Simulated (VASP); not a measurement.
A run of VASP 6.6.1 is set up as follows.

INCAR

```
SYSTEM = SnSe
  PREC = Accurate
  ENCUT = 500
  EDIFF = 1E-6
  ISMEAR = 0
  SIGMA = 0.01
  LREAL = .False.
  LASPH = .True.
  NELM = 120
  ALGO = Normal
  ISIF = 2
  LWAVE = .False.
  LCHARG = .True.
  GGA = CA
  LELF = .True.
  LVHAR = .True.
  NBANDS = 17
  GGA_COMPAT = .False.
```

File KPOINTS:

```
regular mesh
0
Gamma
  8 8 8
  0 0 0
```

File POSCAR:

```
SnSe
1.0
    0.0000000000      2.7831865459      2.7831865459
    2.7831865459      0.0000000000      2.7831865459
    2.7831865459      2.7831865459      0.0000000000
Sn Se
1 1
Direct
    0.0000000000      0.0000000000      0.0000000000
    0.5000000000      0.5000000000      0.5000000000
```

Potentials or basis: VASP PAW LDA potentials, release 64 (Sn_d, Se).

Command:

```console
$ cat potpaw_LDA.64/Sn_d/POTCAR potpaw_LDA.64/Se/POTCAR > POTCAR
$ mpirun -np 1 vasp_std > vasp.out
```

Task: Predict the band gap on the k mesh.

Result: 0.50 eV (least direct gap 0.53 eV).

Task: What does it give for the pressure?

Result: 15.3 GPa.

Caveat: the cell stands under pressure; semilocal functionals underestimate gaps, and a narrow one can read as zero; spin-orbit coupling is left out, which moves the levels of the heavy elements. A k mesh can miss the band edges.

Time and hardware: the LDA single point behind this (2 atoms in its input) needed 13 s of wall time on one MPI rank of Intel Xeon 8481C. The host was shared with other jobs, which can slow a run.
